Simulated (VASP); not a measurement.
# AlFe (Pm-3m) in VASP: notebook, part 2 of 3

VASP 6.6.1. Earlier steps stand in the parts before.

### 3 Single point, PBEsol, collinear spin, ferromagnetic start

This run uses another cell than the first one, of 11.39 Å³/atom.

Contents of INCAR:

```
SYSTEM = AlFe
  PREC = Accurate
  ENCUT = 520
  EDIFF = 1E-7
  ISMEAR = -1
  SIGMA = 0.05
  LREAL = .FALSE.
  LASPH = .TRUE.
  NELM = 150
  ALGO = Normal
  ISIF = 2
  LWAVE = .FALSE.
  LCHARG = .FALSE.
  ISPIN = 2
  MAGMOM = 3 0
  LORBIT = 11
  LMAXMIX = 4
  GGA = PS
  NBANDS = 16
```

Contents of KPOINTS:

```
Automatic mesh
0
G
  9 9 9
  0 0 0
```

Contents of POSCAR:

```
AlFe
1.0
    2.8344532942      0.0000000000      0.0000000000
    0.0000000000      2.8344532942      0.0000000000
    0.0000000000      0.0000000000      2.8344532942
Fe Al
1 1
Direct
    0.5000000000      0.5000000000      0.5000000000
    0.0000000000      0.0000000000      0.0000000000
```

Potentials or basis: VASP PAW PBE potentials, release 64 (Fe, Al).

Run with:

```console
> cat potpaw_PBE.64/Fe/POTCAR potpaw_PBE.64/Al/POTCAR > POTCAR
> mpirun -np 1 vasp_std > vasp.out
```

OUTCAR:

```text
SYSTEM = AlFe
   PREC = Accurate
   ENCUT = 520
   EDIFF = 1E-7
   ISMEAR = -1
   LREAL = .FALSE.
   LASPH = .TRUE.
   NELM = 150
   ISIF = 2
   ISPIN = 2
   LORBIT = 11
   GGA = PS

 ion  position               nearest neighbor table
   1  0.500  0.500  0.500-   2 2.45   2 2.45   2 2.45   2 2.45   2 2.45   2 2.45   2 2.45   2 2.45

   2  0.000  0.000  0.000-   1 2.45   1 2.45   1 2.45   1 2.45   1 2.45   1 2.45   1 2.45   1 2.45

  LATTYP: Found a simple cubic cell.
 ALAT       =     2.8344532942

  Lattice vectors:

 A1 = (   2.8344532942,   0.0000000000,   0.0000000000)
 A2 = (   0.0000000000,   2.8344532942,   0.0000000000)
 A3 = (   0.0000000000,   0.0000000000,   2.8344532942)

Analysis of symmetry for initial positions (statically):
=====================================================================
 Subroutine PRICEL returns:
 Original cell was already a primitive cell.

 Routine SETGRP: Setting up the symmetry group for a
 simple cubic supercell.

 Subroutine GETGRP returns: Found 48 space group operations
 (whereof 48 operations were pure point group operations)
 out of a pool of 48 trial point group operations.

The static configuration has the point symmetry O_h .

Analysis of symmetry for dynamics (positions and initial velocities):
=====================================================================
 Subroutine PRICEL returns:
 Original cell was already a primitive cell.

 Routine SETGRP: Setting up the symmetry group for a
 simple cubic supercell.

 Subroutine GETGRP returns: Found 48 space group operations
 (whereof 48 operations were pure point group operations)
 out of a pool of 48 trial point group operations.

The dynamic configuration has the point symmetry O_h .

Analysis of structural, dynamic, and magnetic symmetry:
=====================================================================
 Subroutine PRICEL returns:
 Original cell was already a primitive cell.

 Routine SETGRP: Setting up the symmetry group for a
 simple cubic supercell.

 Subroutine GETGRP returns: Found 48 space group operations
 (whereof 48 operations were pure point group operations)
 out of a pool of 48 trial point group operations.

The overall configuration has the point symmetry O_h .

 Subroutine INISYM returns: Found 48 space group operations
 (whereof 48 operations are pure point group operations),
 and found     1 'primitive' translations

----------------------------------------------------------------------------------------

                                     Primitive cell

  volume of cell :      22.7724

  direct lattice vectors                    reciprocal lattice vectors
     2.834453294  0.000000000  0.000000000     0.352801721  0.000000000  0.000000000
     0.000000000  2.834453294  0.000000000     0.000000000  0.352801721  0.000000000
     0.000000000  0.000000000  2.834453294     0.000000000  0.000000000  0.352801721

  length of vectors
     2.834453294  2.834453294  2.834453294     0.352801721  0.352801721  0.352801721

  position of ions in fractional coordinates (direct lattice)
     0.500000000  0.500000000  0.500000000
     0.000000000  0.000000000  0.000000000

  ion indices of the primitive-cell ions
[... 68 lines left out ...]
   ICHARG =      2    charge: 1-file 2-atom 10-const
   ISPIN  =      2    spin polarized calculation?
   LNONCOLLINEAR =      F non collinear calculations
   LSORBIT =      F    spin-orbit coupling
   LASPH  =      T    aspherical Exc in radial PAW
   ENCUT  =  520.0 eV  38.22 Ry    6.18 a.u.   5.27  5.27  5.27*2*pi/ulx,y,z
   NELM   =    150;   NELMIN=  2; NELMDL= -5     # of ELM steps
   EDIFF  = 0.1E-06   stopping-criterion for ELM
   LREAL  =      F    real-space projection
   EDIFFG = 0.1E-05   stopping-criterion for IOM
   NSW    =      0    number of steps for IOM
   IBRION =     -1    ionic relax: 0-MD 1-quasi-New 2-CG
   NFREE  =      0    steps in history (QN), initial steepest desc. (CG)
   ISIF   =      2    stress and relaxation
   ISYM   =      2    0-nonsym 1-usesym 2-fastsym
   POTIM  = 0.5000    time-step for ionic-motion
   TEBEG  =    0.0;   TEEND  =   0.0 temperature during run
   PSTRESS=    0.0 pullay stress
   NELECT =      11.0000    total number of electrons
   NUPDOWN=      -1.0000    fix difference up-down
   EMIN   =  10.00;   EMAX   =-10.00  energy-range for DOS
   EFERMI =   0.00;   METHOD = LEGACY
   ISMEAR =    -1;   SIGMA  =   0.05  broadening in eV -4-tet -1-fermi 0-gaus
   EFERMI_NEDOS =   21; number of points for ismear=-14 and -15
   IALGO  =     38    algorithm
   IMIX   =      4    mixing-type and parameters
     AMIX     =   0.40;   BMIX     =  1.00
     AMIX_MAG =   1.60;   BMIX_MAG =  1.00
  volume/ion in A,a.u.               =      11.39        76.84
  Fermi-wavevector in a.u.,A,eV,Ry     =   1.284507  2.427366 22.449039  1.649958
  Thomas-Fermi vector in A             =   2.416696
   LORBIT       =     11    0 simple, 1 ext, 2 COOP (PROOUT), +10 PAW based schemes
   GGA     = PS    functional components
   LHFCALC =     F    Hartree Fock is set to
   AEXX    =    0.0000 exact exchange contribution
   IVDW    =     0    specifies the selected vdW correction
   LEPSILON=     F    determine dielectric tensor
   LRPA    =     F    only Hartree local field effects (RPA)
 spin polarized calculation
  energy-cutoff  :      520.00
  volume of cell :       22.77
 maximum number of plane-waves:       627
 NGX is ok and might be reduce to    24

 number of electron      11.0000006 magnetization       0.5863455

 Free energy of the ion-electron system (eV)
  ---------------------------------------------------
  ext. energy  EPLUGINS =         0.00000000
  ---------------------------------------------------
  free energy    TOTEN  =       -13.74157392 eV

  energy without entropy =      -13.72437935  energy(sigma->0) =      -13.73297664

 E-fermi :   8.2917     XC(G=0): -12.4609

 val. band max:        8.2797816025   @ k =   0.4444   0.2222   0.1111
 cond. band min:       8.3547857705   @ k =   0.1111   0.1111   0.1111
 fundamental gap:      0.0750041680
 Fermi energy:         8.2917030073

 spin component 1

 k-point     1 :       0.0000    0.0000    0.0000
  band No.  band energies     occupation
      1      -2.3075      1.00000
      2       5.6955      1.00000
      3       5.6955      1.00000
      4       8.0448      0.99289
      5       8.0448      0.99289
      6       8.0448      0.99288
[... 435 lines left out ...]
      5       7.4940      1.00000
      6       7.6360      1.00000
[... 8 lines left out ...]
     15      29.5912      0.00000
     16      30.6221      0.00000

 [... further k-points ...]

 spin component 2

 k-point     1 :       0.0000    0.0000    0.0000
  band No.  band energies     occupation
      1      -2.2948      1.00000
      2       5.9893      1.00000
      3       5.9893      1.00000
      4       8.7529      0.00010
      5       8.7529      0.00010
      6       8.7529      0.00010
[... 435 lines left out ...]
      5       8.0786      0.98611
      6       8.1631      0.92901
[... 8 lines left out ...]
     15      29.7337      0.00000
     16      30.6293      0.00000

 [... further k-points ...]

------------------------ aborting loop because EDIFF is reached ----------------------------------------

  FORCE on cell =-STRESS in cart. coord.  units (eV):
  Direction    XX          YY          ZZ          XY          YZ          ZX
  --------------------------------------------------------------------------------------
  -------------------------------------------------------------------------------------
  Total        0.3152839      0.3152839      0.3152839     -0.0000000     -0.0000000      0.0000000
  in kB       22.1821939     22.1821939     22.1821939     -0.0000000     -0.0000000      0.0000000
  external PRESSURE =      22.1821939 kB  Pullay stress =       0.0000000 kB

 VOLUME and BASIS-vectors are now :
 -----------------------------------------------------------------------------
  energy-cutoff  :      520.00
  volume of cell :       22.77
      direct lattice vectors                 reciprocal lattice vectors
     2.834453294  0.000000000  0.000000000     0.352801721  0.000000000  0.000000000
     0.000000000  2.834453294  0.000000000     0.000000000  0.352801721  0.000000000
     0.000000000  0.000000000  2.834453294     0.000000000  0.000000000  0.352801721

 POSITION                                       TOTAL-FORCE (eV/Angst)
 -----------------------------------------------------------------------------------
      1.41723      1.41723      1.41723         0.000000      0.000000      0.000000
      0.00000      0.00000      0.00000         0.000000      0.000000      0.000000
 -----------------------------------------------------------------------------------
    total drift:                                0.000000     -0.000000     -0.000000

  FREE ENERGIE OF THE ION-ELECTRON SYSTEM (eV)
  ---------------------------------------------------
  free  energy   TOTEN  =       -13.7415739192 eV

  energy  without entropy=      -13.7243793521  energy(sigma->0) =      -13.73297664

 total charge

# of ion       s       p       d       tot
------------------------------------------
    1        0.452   0.537   6.531   7.519
    2        0.405   0.455   0.000   0.860
--------------------------------------------------
tot          0.857   0.991   6.531   8.379

 magnetization (x)

# of ion       s       p       d       tot
------------------------------------------
    1       -0.002   0.002   0.621   0.621
    2       -0.006  -0.013   0.000  -0.019
--------------------------------------------------
tot         -0.008  -0.011   0.621   0.602
```

OSZICAR:

```text
N       E                     dE             d eps       ncg     rms          rms(c)
DAV:   1     0.290745999980E+02    0.29075E+02   -0.44858E+03  2288   0.706E+02
DAV:   2    -0.139218354533E+02   -0.42996E+02   -0.38255E+02  2624   0.141E+02
DAV:   3    -0.153064353121E+02   -0.13846E+01   -0.13735E+01  2768   0.266E+01
DAV:   4    -0.153248376481E+02   -0.18402E-01   -0.18393E-01  2872   0.275E+00
DAV:   5    -0.153253712396E+02   -0.53359E-03   -0.53358E-03  2848   0.506E-01    0.167E+01
DAV:   6    -0.170860313020E+02   -0.17607E+01   -0.45266E+01  2656   0.748E+01    0.168E+01
DAV:   7    -0.138114957781E+02    0.32745E+01   -0.26446E+01  2768   0.481E+01    0.293E+00
DAV:   8    -0.137604630714E+02    0.51033E-01   -0.18672E-01  2960   0.363E+00    0.160E+00
DAV:   9    -0.137440533141E+02    0.16410E-01   -0.27446E-02  3104   0.155E+00    0.821E-01
DAV:  10    -0.137416771189E+02    0.23762E-02   -0.12743E-03  2904   0.219E-01    0.243E-01
DAV:  11    -0.137415791354E+02    0.97984E-04   -0.14168E-04  2992   0.111E-01    0.125E-01
DAV:  12    -0.137415831715E+02   -0.40362E-05   -0.35224E-05  2752   0.439E-02    0.491E-02
DAV:  13    -0.137415742219E+02    0.89497E-05   -0.46013E-06  2752   0.225E-02    0.102E-02
DAV:  14    -0.137415738119E+02    0.40995E-06   -0.62040E-07  2920   0.593E-03    0.565E-03
DAV:  15    -0.137415739281E+02   -0.11615E-06   -0.22243E-07  1664   0.507E-03    0.244E-03
DAV:  16    -0.137415739192E+02    0.88812E-08   -0.40025E-08  1368   0.146E-03
   1 F= -.13741574E+02 E0= -.13732977E+02  d E =-.171946E-01  mag=     0.5863
```

stdout:

```text
POSCAR found type information on POSCAR FeAl
 POSCAR found :  2 types and       2 ions
 scaLAPACK will be used
 -----------------------------------------------------------------------------
|                                                                             |
|                                                                             |
|     You enforced a specific xc type in the INCAR file but a different       |
|     I HOPE YOU KNOW WHAT YOU ARE DOING!                                     |
|                                                                             |
 -----------------------------------------------------------------------------

 LDA part: xc-table for (Slater+PW92), standard interpolation
 POSCAR, INCAR and KPOINTS ok, starting setup
 FFT: planning ... GRIDC
 FFT: planning ... GRID_SOFT
 FFT: planning ... GRID
 WAVECAR not read
 entering main loop
```

Wall time 11 s (1 thread of Intel Xeon 6975P-C (Granite Rapids), shared host); peak memory 0.16 GiB.

What came out:

| Quantity | Value |
| --- | --- |
| Free energy | -13.7416 eV |
| Pressure | 2.2 GPa |
| Net moment | 0.59 μB per cell |
| Site moments | Fe +0.62; Al -0.02 μB |
| Valence electrons inside the program's atomic spheres | Fe 7.52; Al 0.86 |

Levels at points of the mesh, in eV from the Fermi level:
Spin up:
```
           k point  band 2  band 3  band 4  band 5  band 6  band 7  band 8  band 9  band 10  band 11
(0.00, 0.00, 0.00)   -2.60   -2.60   -0.25   -0.25   -0.25    6.66    6.66    6.66     9.60     9.60
```
Spin down:
```csv
k point,band 1,band 2,band 3,band 4,band 5,band 6,band 7,band 8,band 9,band 10
"(0.00, 0.00, 0.00)",-10.59,-2.30,-2.30,0.46,0.46,0.46,6.69,6.69,6.69,9.68
```

Caveat: the PAW data sets were made with another functional, which shifts forces and pressure a little.

### 4 Single point, PBEsol, collinear spin, ferromagnetic start

This run uses another cell than the first one, of 11.22 Å³/atom.

Contents of INCAR:

```
PREC = Accurate
ENCUT = 520
EDIFF = 1E-7
ISMEAR = -1
SIGMA = 0.05
LREAL = F
LASPH = T
NELM = 150
ALGO = Normal
ISIF = 2
LWAVE = F
LCHARG = F
ISPIN = 2
MAGMOM = 3 0
LORBIT = 11
LMAXMIX = 4
GGA = PS
NBANDS = 16
```

Contents of KPOINTS:

```
regular mesh
0
Gamma
  9 9 9
```

Contents of POSCAR:

```
AlFe
1.0
    2.8206902212      0.0000000000      0.0000000000
    0.0000000000      2.8206902212      0.0000000000
    0.0000000000      0.0000000000      2.8206902212
Fe Al
1 1
Direct
    0.5000000000      0.5000000000      0.5000000000
    0.0000000000      0.0000000000      0.0000000000
```

Run with:

```console
> cat potpaw_PBE.64/Fe/POTCAR potpaw_PBE.64/Al/POTCAR > POTCAR
> mpirun -np 1 vasp_std > vasp.out
```

Run time: 10 s. Hardware: 1 thread of Intel Xeon 6975P-C (Granite Rapids), shared host; peak memory 0.15 GiB.

Results (log left out):

```
Free energy                                           : -13.7340 eV
Pressure                                              : 5.2 GPa
Net moment                                            : 0.57 μB per cell
Site moments                                          : Fe +0.60; Al -0.02 μB
Valence electrons inside the program's atomic spheres : Fe 7.55; Al 0.87
```

Levels at points of the mesh, in eV from the Fermi level:
Spin up:
```csv
k point,band 2,band 3,band 4,band 5,band 6,band 7,band 8,band 9,band 10,band 11
"(0.00, 0.00, 0.00)",-2.64,-2.64,-0.22,-0.22,-0.22,6.76,6.76,6.76,9.69,9.69
```
Spin down:
| k point | band 2 | band 3 | band 4 | band 5 | band 6 | band 7 | band 8 | band 9 |
| --- | --- | --- | --- | --- | --- | --- | --- | --- |
| (0.00, 0.00, 0.00) | -2.35 | -2.35 | 0.47 | 0.47 | 0.47 | 6.79 | 6.79 | 6.79 |

Caveat: the cell stands under pressure; the PAW data sets were made with another functional, which shifts forces and pressure a little.

### 5 Single point, PBEsol, collinear spin, ferromagnetic start

This run uses another cell than the first one, of 11.51 Å³/atom.

Contents of INCAR:

```
SYSTEM = AlFe
PREC     = Accurate       ! precision mode
ENCUT    = 520            ! plane-wave cutoff, eV
EDIFF    = 1E-7           ! SCF threshold, eV
ISMEAR   = -1             ! smearing method
SIGMA    = 0.05           ! smearing width, eV
LREAL    = .FALSE.        ! projectors in reciprocal space
LASPH    = .TRUE.         ! aspherical terms in the spheres
NELM     = 150            ! most SCF steps
ALGO     = Normal         ! electronic algorithm
ISIF     = 2              ! what is computed and relaxed
LWAVE    = .FALSE.        ! write WAVECAR
LCHARG   = .FALSE.        ! write CHGCAR
ISPIN    = 2              ! spin polarisation
MAGMOM   = 3 0            ! initial moments
LORBIT   = 11             ! projections on sites
LMAXMIX  = 4              ! l up to which the mixer works
GGA      = PS             ! functional
NBANDS   = 16             ! bands
```

Contents of KPOINTS:

```
Automatic mesh
0
G
  9 9 9
  0 0 0
```

Contents of POSCAR:

```
AlFe
1.0
    2.8444031515      0.0000000000      0.0000000000
    0.0000000000      2.8444031515      0.0000000000
    0.0000000000      0.0000000000      2.8444031515
Fe Al
1 1
Direct
    0.5000000000      0.5000000000      0.5000000000
    0.0000000000      0.0000000000      0.0000000000
```

Run with:

```console
> cat potpaw_PBE.64/Fe/POTCAR potpaw_PBE.64/Al/POTCAR > POTCAR
> mpirun -np 1 vasp_std > vasp.out
```

Run time: 10 s. Hardware: 1 thread of Intel Xeon 6975P-C (Granite Rapids), shared host; peak memory 0.16 GiB.

It converged, with:

- Free energy: -13.7434 eV
- Pressure: 0.2 GPa
- Net moment: 0.60 μB per cell
- Site moments: Fe +0.63; Al -0.02 μB
- Valence electrons inside the program's atomic spheres: Fe 7.50; Al 0.85

Levels at points of the mesh, in eV from the Fermi level:
Spin up:
| k point | band 2 | band 3 | band 4 | band 5 | band 6 | band 7 | band 8 | band 9 | band 10 | band 11 |
| --- | --- | --- | --- | --- | --- | --- | --- | --- | --- | --- |
| (0.00, 0.00, 0.00) | -2.57 | -2.57 | -0.26 | -0.26 | -0.26 | 6.58 | 6.58 | 6.58 | 9.54 | 9.54 |
Spin down:
| k point | band 1 | band 2 | band 3 | band 4 | band 5 | band 6 | band 7 | band 8 | band 9 | band 10 |
| --- | --- | --- | --- | --- | --- | --- | --- | --- | --- | --- |
| (0.00, 0.00, 0.00) | -10.53 | -2.27 | -2.27 | 0.46 | 0.46 | 0.46 | 6.62 | 6.62 | 6.62 | 9.61 |

Caveat: the PAW data sets were made with another functional, which shifts forces and pressure a little.

(Continued in part 3 of 3.)
